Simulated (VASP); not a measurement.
Set up this calculation in VASP 6.6.1, as the native input.

```yaml
Task: single point
Functional: PBE
Potentials_or_basis: VASP PAW PBE potentials, release 64 (Ir)
Cutoff: 500 eV
k_mesh: 18 × 18 × 18
Occupations: gaussian, width 0.1 eV
Spin: no spin polarisation
Dipole_correction: no
Further_INCAR_settings: ALGO = Normal; EDIFF = 1e-06; NBANDS = 10
```

The structure of Ir lies in POSCAR:

```
Ir
1.0
    0.0000000000      1.9351387631      1.9351387631
    1.9351387631      0.0000000000      1.9351387631
    1.9351387631      1.9351387631      0.0000000000
Ir
1
Direct
    0.0000000000      0.0000000000      0.0000000000
```

One way to write it, as run:

INCAR

```
PREC = Accurate
ENCUT = 500
EDIFF = 1E-6
ISMEAR = 0
SIGMA = 0.1
LREAL = F
LASPH = T
NELM = 120
ALGO = Normal
ISIF = 2
LWAVE = F
LCHARG = F
GGA = PE
NBANDS = 10
GGA_COMPAT = F
```

KPOINTS

```
Automatic mesh
0
Gamma
  18 18 18
```

Potentials or basis: VASP PAW PBE potentials, release 64 (Ir).

The run is started by

```sh
$ cat potpaw_PBE.64/Ir/POTCAR > POTCAR
$ mpirun -np 1 vasp_std > vasp.out
```

It gave:

- Pressure: 0.6 GPa
- Band gap on the k mesh: zero (an odd number of electrons rules out a gap without spin polarisation)

Caveat: spin-orbit coupling is left out, which moves the levels of the heavy elements.

It took 12 s on 1 thread of Intel Xeon 8481C (shared host), peak memory 0.15 GiB.
